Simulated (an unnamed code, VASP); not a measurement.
**One calculation of K3AsOs, two programs**

INCAR

```
PREC = Accurate
ENCUT = 600
EDIFF = 1E-6
ISMEAR = 0
SIGMA = 0.1
LREAL = False
LASPH = True
NELM = 100
ALGO = Normal
ISIF = 3
LWAVE = False
LCHARG = False
GGA = PE
IBRION = 2
NSW = 90
EDIFFG = -0.04
```

The input KPOINTS:

```
regular mesh
0
Gamma
  4 4 4
```

Contents of POSCAR:

```
K3AsOs
1.0
    4.9634091595      0.0000000000      0.0000000000
    0.0000000000      4.9634091595      0.0000000000
    0.0000000000      0.0000000000      5.0256072692
K As Os
3 1 1
Direct
    0.5000000000      0.5000000000      0.9750000000
    0.0000000000      0.5000000000      0.4850000000
    0.5000000000      0.0000000000      0.4850000000
    0.5000000000      0.5000000000      0.5150000000
    0.0000000000      0.0000000000      0.0000000000
```

Input for the unnamed code:

```yaml
crystal:
  lattice:
    - [4.9634091595, 0.0, 0.0]
    - [0.0, 4.9634091595, 0.0]
    - [0.0, 0.0, 5.0256072692]
  atoms:
    - { symbol: K, position: [0.5, 0.5, 0.975] }
    - { symbol: K, position: [0.0, 0.5, 0.485] }
    - { symbol: K, position: [0.5, 0.0, 0.485] }
    - { symbol: As, position: [0.5, 0.5, 0.515] }
    - { symbol: Os, position: [0.0, 0.0, 0.0] }
basis:
  ecutwfc: 420
kpoints:
  mp_grid: { grid: [4, 4, 4] }
hamiltonian:
  xc: pbe
scf:
  occupations: { method: gaussian, width: 0.1 }
  lower_state_search: "off"
output:
  forces: true
  stress: true
  eigenvalues: true
relax:
  adjacent_minimum: "off"
  f_tol: 0.04
  max_steps: 70
  cell: { stress_tol: 0.4 }
```

Alike in both runs: task relaxation of cell and atoms; functional PBE; k mesh 4 × 4 × 4; occupations gaussian, width 0.1 eV; no spin polarisation.

|  | VASP | unnamed code |
| --- | --- | --- |
| version | VASP 6.6.1 | unnamed code |
| potentials or method | VASP PAW PBE potentials, release 64 (K_sv, As, Os) | scalar-relativistic, plane waves, PAW |
| plane-wave cutoff (eV) | 600 | 420 |
| valence electrons in the cell | 40 | 58 |

VASP gave:

* gap on the k mesh at the Fermi level, each at its own relaxed structure (eV): none
* relaxed volume (Å³/atom): 51.68
* relaxed length of the cell vector where the two differ most in proportion (Å): 6.514

Q: Estimate the unnamed code's values.

A: gap on the k mesh at the Fermi level, each at its own relaxed structure (eV): none; relaxed volume (Å³/atom): 51.11; relaxed length of the cell vector where the two differ most in proportion (Å): 6.481.

A gap of «none» marks a metal or a gap that the smearing closes. VASP's potentials hold 40 valence electrons a cell and the unnamed code's 58, so a difference there can come from the potentials and not from the codes.

Neither program's run includes spin-orbit coupling. Noted on VASP's run: the volume moved by over 15 %.

Cost of the runs:

- unnamed code: 105 s of wall time on 1 thread of a virtual AMD Turin (Zen 5), started by `dft run input.yaml --threads 1 --pin off --max-ram 2560MiB --backend cpu --events-out ev --progress --plain --runs-dir out`.

Each run was timed once on a shared host, so it is rough. The unnamed code's time covers its whole relaxation, of 14 steps. The unnamed code was a development build. These times show the scale of the cost.
